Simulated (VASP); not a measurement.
# AlAs in VASP: single point with PBE+D3(BJ)

Aim: the single point of AlAs with PBE+D3(BJ).

Everything below comes from runs of VASP 6.6.1. Logs are shortened: lines on timing, memory, paths and dates and some standing lists are left out, and cuts for length are marked.

**1. The cell of the first run**

The cell holds a slab with vacuum, 4 atoms: a = 4.038 Å, b = 4.038 Å, c = 18.417 Å, α = 90.00°, β = 90.00°, γ = 120.00°.

**2. Single point, PBE+D3(BJ) (layers slid over each other)**

INCAR

```
  PREC = Accurate
  ENCUT = 400
  EDIFF = 1E-6
  ISMEAR = 0
  SIGMA = 0.05
  LREAL = False
  LASPH = True
  NELM = 120
  ALGO = Normal
  ISIF = 2
  LWAVE = False
  LCHARG = False
  LDIPOL = True
  IDIPOL = 3
  DIPOL = 0.5 0.5 0.377
  GGA = PE
  IVDW = 12
  NBANDS = 16
  GGA_COMPAT = False
  NELMDL = -8
```

KPOINTS

```
regular mesh
0
Gamma
  9 9 1
```

POSCAR

```
AlAs
1.0
    4.0381638196      0.0000000000      0.0000000000
   -2.0190819098      3.4971524524      0.0000000000
    0.0000000000      0.0000000000     18.4172774201
Al As
2 2
Direct
    0.3333333333      0.6666666667      0.2692384220
    0.4444444444      1.1111111111      0.5096995178
    0.6666666667      0.3333333333      0.2443357885
    0.7777777778      0.7777777778      0.4847968843
```

Potentials or basis: VASP PAW PBE potentials, release 64 (Al, As).

Command:

```console
> cat potpaw_PBE.64/Al/POTCAR potpaw_PBE.64/As/POTCAR > POTCAR
> mpirun -np 1 vasp_std > vasp.out
```

OUTCAR:

```text
PREC = Accurate
   ENCUT = 400
   EDIFF = 1E-6
   ISMEAR = 0
   LREAL = False
   LASPH = True
   NELM = 120
   ISIF = 2
   GGA = PE
   IVDW = 12
   NELMDL = -8
 IVDW          = 12

 ion  position               nearest neighbor table
   1  0.333  0.667  0.269-   3 2.38   3 2.38   3 2.38
   2  0.444  0.111  0.510-   4 2.38   4 2.38   4 2.38
   3  0.667  0.333  0.244-   1 2.38   1 2.38   1 2.38
   4  0.778  0.778  0.485-   2 2.38   2 2.38   2 2.38

  LATTYP: Found a hexagonal cell.
 ALAT       =     4.0381638196
 C/A-ratio  =     4.5608049210

  Lattice vectors:

 A1 = (   4.0381638196,   0.0000000000,   0.0000000000)
 A2 = (  -2.0190819098,   3.4971524524,   0.0000000000)
 A3 = (   0.0000000000,   0.0000000000,  18.4172774201)

Analysis of symmetry for initial positions (statically):
=====================================================================
 Subroutine PRICEL returns:
 Original cell was already a primitive cell.

 Routine SETGRP: Setting up the symmetry group for a
 hexagonal supercell.

 Subroutine GETGRP returns: Found  1 space group operations
 (whereof  1 operations were pure point group operations)
 out of a pool of 24 trial point group operations.

The static configuration has the point symmetry C_1 .

Analysis of symmetry for dynamics (positions and initial velocities):
=====================================================================
 Subroutine PRICEL returns:
 Original cell was already a primitive cell.

 Routine SETGRP: Setting up the symmetry group for a
 hexagonal supercell.

 Subroutine GETGRP returns: Found  1 space group operations
 (whereof  1 operations were pure point group operations)
 out of a pool of 24 trial point group operations.

The dynamic configuration has the point symmetry C_1 .

 Subroutine INISYM returns: Found  1 space group operations
 (whereof  1 operations are pure point group operations),
 and found     1 'primitive' translations

----------------------------------------------------------------------------------------

                                     Primitive cell

  volume of cell :     260.0902

  direct lattice vectors                    reciprocal lattice vectors
     4.038163820  0.000000000  0.000000000     0.247637304  0.142973464  0.000000000
    -2.019081910  3.497152452  0.000000000     0.000000000  0.285946928  0.000000000
     0.000000000  0.000000000 18.417277420     0.000000000  0.000000000  0.054296842

  length of vectors
     4.038163820  4.038163820 18.417277420     0.285946928  0.285946928  0.054296842

  position of ions in fractional coordinates (direct lattice)
     0.333333333  0.666666667  0.269238422
     0.444444444  0.111111111  0.509699518
     0.666666667  0.333333333  0.244335789
     0.777777778  0.777777778  0.484796884

  ion indices of the primitive-cell ions
   primitive index   ion index
                 1           1
                 2           2
                 3           3
                 4           4

----------------------------------------------------------------------------------------

 KPOINTS: regular mesh

Automatic generation of k-mesh.
 Grid dimensions read from file:
 generate k-points for:    9    9    1

 Generating k-lattice:

  Cartesian coordinates                     Fractional coordinates (reciprocal lattice)
     0.027515256  0.015885940  0.000000000     0.111111111  0.000000000  0.000000000
     0.000000000  0.031771881  0.000000000     0.000000000  0.111111111  0.000000000
     0.000000000  0.000000000  0.054296842     0.000000000  0.000000000  1.000000000

  Length of vectors
     0.031771881  0.031771881  0.054296842

  Shift w.r.t. Gamma in fractional coordinates (k-lattice)
     0.000000000  0.000000000  0.000000000

 Subroutine IBZKPT returns following result:
 ===========================================

 Found     41 irreducible k-points:

 Following reciprocal coordinates:
            Coordinates               Weight
  0.000000  0.000000  0.000000      1.000000
  0.111111  0.000000  0.000000      2.000000
  0.000000  0.111111  0.000000      2.000000
 -0.111111  0.111111  0.000000      2.000000
  0.222222  0.000000  0.000000      2.000000
  0.000000  0.222222  0.000000      2.000000
[... 16 lines left out ...]
  0.333333  0.111111  0.000000      2.000000
 -0.111111  0.444444  0.000000      2.000000
 [... further k-points ...]
   k-points           NKPTS =     41   k-points in BZ     NKDIM =     41   number of bands    NBANDS=     16
   number of dos      NEDOS =    301   number of ions     NIONS =      4
   total plane-waves  NPLWV =  94080
   dimension x,y,z NGX =    28 NGY =   28 NGZ =  120
   dimension x,y,z NGXF=    56 NGYF=   56 NGZF=  240
   ions per type =               2   2
   NGX,Y,Z   is equivalent  to a cutoff of  11.53, 11.53, 10.83 a.u.
   NGXF,Y,Z  is equivalent  to a cutoff of  23.05, 23.05, 21.66 a.u.
 SYSTEM =  unknown system
   PREC   = accura    normal or accurate (medium, high low for compatibility)
   ISTART =      0    job   : 0-new  1-cont  2-samecut
   ICHARG =      2    charge: 1-file 2-atom 10-const
   ISPIN  =      1    spin polarized calculation?
   LNONCOLLINEAR =      F non collinear calculations
   LSORBIT =      F    spin-orbit coupling
   LASPH  =      T    aspherical Exc in radial PAW
   ENCUT  =  400.0 eV  29.40 Ry    5.42 a.u.   6.59  6.59 30.03*2*pi/ulx,y,z
   NELM   =    120;   NELMIN=  2; NELMDL= -8     # of ELM steps
   EDIFF  = 0.1E-05   stopping-criterion for ELM
   LREAL  =      F    real-space projection
   EDIFFG = 0.1E-04   stopping-criterion for IOM
   NSW    =      0    number of steps for IOM
   IBRION =     -1    ionic relax: 0-MD 1-quasi-New 2-CG
   NFREE  =      0    steps in history (QN), initial steepest desc. (CG)
   ISIF   =      2    stress and relaxation
   ISYM   =      2    0-nonsym 1-usesym 2-fastsym
   POTIM  = 0.5000    time-step for ionic-motion
   TEBEG  =    0.0;   TEEND  =   0.0 temperature during run
   PSTRESS=    0.0 pullay stress
   NELECT =      16.0000    total number of electrons
   NUPDOWN=      -1.0000    fix difference up-down
   EMIN   =  10.00;   EMAX   =-10.00  energy-range for DOS
   EFERMI =   0.00;   METHOD = LEGACY
   ISMEAR =     0;   SIGMA  =   0.05  broadening in eV -4-tet -1-fermi 0-gaus
   EFERMI_NEDOS =   21; number of points for ismear=-14 and -15
   IALGO  =     38    algorithm
   IMIX   =      4    mixing-type and parameters
     AMIX     =   0.40;   BMIX     =  1.00
     AMIX_MAG =   1.60;   BMIX_MAG =  1.00
  volume/ion in A,a.u.               =      65.02       438.79
  Fermi-wavevector in a.u.,A,eV,Ry     =   0.646259  1.221253  5.682489  0.417651
  Thomas-Fermi vector in A             =   1.714184
   LORBIT       =      0    0 simple, 1 ext, 2 COOP (PROOUT), +10 PAW based schemes
   GGA     = PE    functional components
   LHFCALC =     F    Hartree Fock is set to
   AEXX    =    0.0000 exact exchange contribution
   IVDW    =    12    specifies the selected vdW correction
   LEPSILON=     F    determine dielectric tensor
   LRPA    =     F    only Hartree local field effects (RPA)
 non-spin polarized calculation
 Gauss-broadening in eV      SIGMA  =   0.05
  energy-cutoff  :      400.00
  volume of cell :      260.09
 maximum number of plane-waves:      4789
   NGX = 13   NGY = 13   NGZ = 61

 number of electron      15.9999999 magnetization

 dipolmoment           0.000000      0.000000     -0.123715 electrons x Angstroem

 Free energy of the ion-electron system (eV)
  ---------------------------------------------------
  ext. energy  EPLUGINS =         0.00000000
  ---------------------------------------------------
  free energy    TOTEN  =       -16.78319851 eV

  energy without entropy =      -16.78319851  energy(sigma->0) =      -16.78319851

 E-fermi :  -1.4401     XC(G=0):  -4.1182

 val. band max:       -1.6967852701   @ k =   0.3333   0.3333   0.0000
 cond. band min:      -0.6605254471   @ k =   0.0000   0.0000   0.0000
 fundamental gap:      1.0362598230
 Fermi energy:        -1.4401152483

 k-point     1 :       0.0000    0.0000    0.0000
  band No.  band energies     occupation
      1     -13.3471      2.00000
      2     -12.5601      2.00000
      3      -4.7225      2.00000
      4      -3.5845      2.00000
      5      -3.0002      2.00000
      6      -2.9938      2.00000
[... 8 lines left out ...]
     15       3.0421      0.00000
     16       3.0915      0.00000

 k-point     2 :       0.1111    0.0000    0.0000
  band No.  band energies     occupation
      1     -13.2478      2.00000
      2     -12.4610      2.00000
      3      -4.6588      2.00000
      4      -3.9783      2.00000
      5      -3.4611      2.00000
      6      -3.1671      2.00000
[... 8 lines left out ...]
     15       3.0217      0.00000
     16       3.2096      0.00000

 k-point     3 :       0.0000    0.1111    0.0000
  band No.  band energies     occupation
      1     -13.2479      2.00000
      2     -12.4610      2.00000
      3      -4.6649      2.00000
      4      -3.9570      2.00000
      5      -3.4707      2.00000
      6      -3.1721      2.00000
[... 8 lines left out ...]
     15       3.0717      0.00000
     16       3.1697      0.00000

 k-point     4 :      -0.1111    0.1111    0.0000
  band No.  band energies     occupation
      1     -13.2478      2.00000
      2     -12.4610      2.00000
      3      -4.6613      2.00000
      4      -3.9685      2.00000
      5      -3.4662      2.00000
      6      -3.1702      2.00000
[... 8 lines left out ...]
     15       3.0859      0.00000
     16       3.1497      0.00000
[... 324 lines left out ...]
 k-point    22 :       0.3333   -0.1111    0.0000
  band No.  band energies     occupation
      1     -12.7227      2.00000
      2     -11.9371      2.00000
      3      -6.2301      2.00000
      4      -5.4499      2.00000
      5      -4.0869      2.00000
      6      -3.7749      2.00000
[... 8 lines left out ...]
     15       3.6847      0.00000
     16       4.2946      0.00000

 k-point    23 :       0.3333    0.1111    0.0000
  band No.  band energies     occupation
      1     -12.3580      2.00000
      2     -11.5734      2.00000
      3      -7.1643      2.00000
      4      -6.3764      2.00000
      5      -4.4608      2.00000
      6      -3.6867      2.00000
[... 8 lines left out ...]
     15       4.5756      0.00000
     16       4.9362      0.00000

 k-point    24 :      -0.1111    0.4444    0.0000
  band No.  band energies     occupation
      1     -12.3591      2.00000
      2     -11.5742      2.00000
      3      -7.1539      2.00000
      4      -6.3801      2.00000
      5      -4.4655      2.00000
      6      -3.6804      2.00000
[... 8 lines left out ...]
     15       4.5933      0.00000
     16       4.7989      0.00000

 [... further k-points ...]

------------------------ aborting loop because EDIFF is reached ----------------------------------------

 vacuum level on the upper side and lower side of the slab       (xc-potential included)        -0.780         0.751

 Edisp (eV)   -0.68824

 E8    (eV) :    -0.3080

  FORCE on cell =-STRESS in cart. coord.  units (eV):
  Direction    XX          YY          ZZ          XY          YZ          ZX
  --------------------------------------------------------------------------------------
  -------------------------------------------------------------------------------------
  Total      -0.03467     0.09452    -0.59123    -0.04648     0.10306    -0.07242
  in kB      -0.21360     0.58224    -3.64201    -0.28630     0.63483    -0.44609
  external pressure =       -1.09 kB  Pullay stress =        0.00 kB

 VOLUME and BASIS-vectors are now :
 -----------------------------------------------------------------------------
  energy-cutoff  :      400.00
  volume of cell :      260.09
      direct lattice vectors                 reciprocal lattice vectors
     4.038163820  0.000000000  0.000000000     0.247637304  0.142973464  0.000000000
    -2.019081910  3.497152452  0.000000000     0.000000000  0.285946928  0.000000000
     0.000000000  0.000000000 18.417277420     0.000000000  0.000000000  0.054296842

 POSITION                                       TOTAL-FORCE (eV/Angst)
 -----------------------------------------------------------------------------------
     -0.00000      2.33143      4.95864         0.014999      0.016947      0.112576
      1.57040      0.38857      9.38728         0.013073      0.001513     -0.046481
      2.01908      1.16572      4.50000         0.004322     -0.038224      0.023614
      1.57040      2.72001      8.92864        -0.032395      0.019764     -0.089710
 -----------------------------------------------------------------------------------
    total drift:                                0.000131      0.000092     -0.000092

  FREE ENERGIE OF THE ION-ELECTRON SYSTEM (eV)
  ---------------------------------------------------
  free  energy   TOTEN  =       -17.4714377780 eV

  energy  without entropy=      -17.4714377780  energy(sigma->0) =      -17.47143778

 vacuum level on the upper side and lower side of the slab         2.321         3.907
```

Wall time 3.2 min (1 thread of AMD EPYC 7R43 (Zen 3), shared host); peak memory 0.31 GiB.

What came out:

| Quantity | Value |
| --- | --- |
| Free energy | -17.4714 eV |
| Largest force | 0.115 eV/Å |
| Band gap on the k mesh | 1.04 eV (least direct gap 1.35 eV) |
| Dispersion energy per atom | -0.172 eV |

Forces on the atoms (eV/Å):
```
Al   0.015  0.017  0.113
Al   0.013  0.002 -0.046
As   0.004 -0.038  0.024
As  -0.032  0.020 -0.090
```

Caveat: the cell differs from its parent crystal (layers slid over each other).
